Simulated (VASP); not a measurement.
**Al15N15O (a cell with a defect) (V_Al-O_N): single point with PBE**

Al15N15O (a cell with a defect) (V_Al-O_N):

```
Al O N
1.0
     6.25951    0.00000    0.00000
    -3.12976    5.42090    0.00000
     0.00000    0.00000   10.03481
Al O N
15 1 15
Cartesian
  1.5548 0.9086 2.5259
  1.5830 0.8960 7.5377
  -0.0113 1.8152 10.0398
  0.0223 3.6271 2.5271
  -1.5488 4.5248 4.9969
  -0.0029 3.6598 7.5037
  -1.5716 4.5199 10.0476
  4.6912 0.8762 2.5186
  3.1290 1.7900 4.9970
  4.6578 0.8884 7.5053
  3.1221 1.8143 10.0468
  3.1363 3.6103 2.4956
  1.6108 4.4829 5.0420
  3.1390 3.6122 7.5243
  1.5725 4.5142 10.0184
  1.6293 0.8676 4.3694
  0.0053 1.8021 1.9255
  1.5493 0.9117 9.4423
  0.0018 1.8128 7.1593
  0.0344 3.8298 4.3704
  -1.5520 4.5203 1.9085
  -0.0179 3.6311 9.4256
  -1.5624 4.5339 6.8985
  4.5118 0.7485 4.3606
  3.1311 1.7956 1.9059
  4.6703 0.9142 9.4250
  3.1211 1.8010 6.8978
  3.1546 3.5989 4.4047
  1.5961 4.4968 1.8628
  3.1283 3.6164 9.4200
  1.5909 4.5069 6.9462
```

```json
{
  "Program": "VASP 6.6.1",
  "Task": "single point",
  "Functional": "PBE",
  "Potentials or basis": "VASP PAW PBE potentials, release 64 (Al, O, N)",
  "Cutoff": "520 eV",
  "k mesh": "1 × 1 × 1, shifted",
  "Occupations": "gaussian, width 0.01 eV",
  "Spin": "collinear spin",
  "Fixed moment": "2 μB",
  "Dipole correction": "no",
  "Further INCAR settings": "LREAL = Auto; ALGO = Normal; EDIFF = 1e-06; NBANDS = 88"
}
```

- Pressure: 0.4 GPa
- Largest force: 0.363 eV/Å
- Net moment: 2.00 μB per cell
- Site moments: Al +0.00, -0.01, -0.00; O +0.02; N +0.01, +0.04, +0.47, +0.34, +0.00 μB
- Valence electrons inside the program's atomic spheres: Al 0.79, 0.82, 0.81, 0.84, 0.80; O 5.11; N 3.83, 3.73, 3.78, 3.84, 3.85, 3.86

Forces in eV/Å, atoms in the order of the input:
```
Al   0.070 -0.037 -0.028
Al   0.075 -0.038 -0.039
Al  -0.131  0.062 -0.041
Al   0.051 -0.177 -0.161
Al  -0.223  0.158  0.077
Al   0.090 -0.161  0.069
Al  -0.077  0.064 -0.020
Al   0.175  0.018 -0.116
Al  -0.177  0.066  0.051
Al   0.207  0.022  0.041
Al  -0.079  0.021 -0.036
Al   0.131 -0.077  0.014
Al   0.153 -0.062  0.257
Al   0.133 -0.087  0.009
Al  -0.147  0.090 -0.049
O    0.233 -0.172  0.020
N   -0.181  0.116  0.012
N    0.203 -0.096  0.003
N   -0.221  0.075 -0.128
N   -0.066 -0.300 -0.035
N   -0.171  0.071  0.045
N    0.151 -0.069  0.014
N   -0.142  0.083  0.017
N    0.198  0.303  0.011
N   -0.142  0.103  0.057
N    0.151 -0.114  0.046
N   -0.154  0.082  0.030
N    0.061 -0.041 -0.032
N   -0.177  0.110  0.071
N    0.174 -0.098  0.016
N   -0.169  0.081 -0.177
```

Stress tensor (GPa, compression positive):
```
 0.02 -1.37  0.08
-1.37 -1.51  0.00
 0.08  0.00  2.64
```

Wall time 8.7 min on 1 thread of AMD EPYC 9R45 96-Core Processor (Zen 5), on a shared host, peak memory 0.67 GiB.

Caveat: the k points lie up to 1.16 Å⁻¹ apart; the total moment is fixed, so each spin has its own Fermi level.
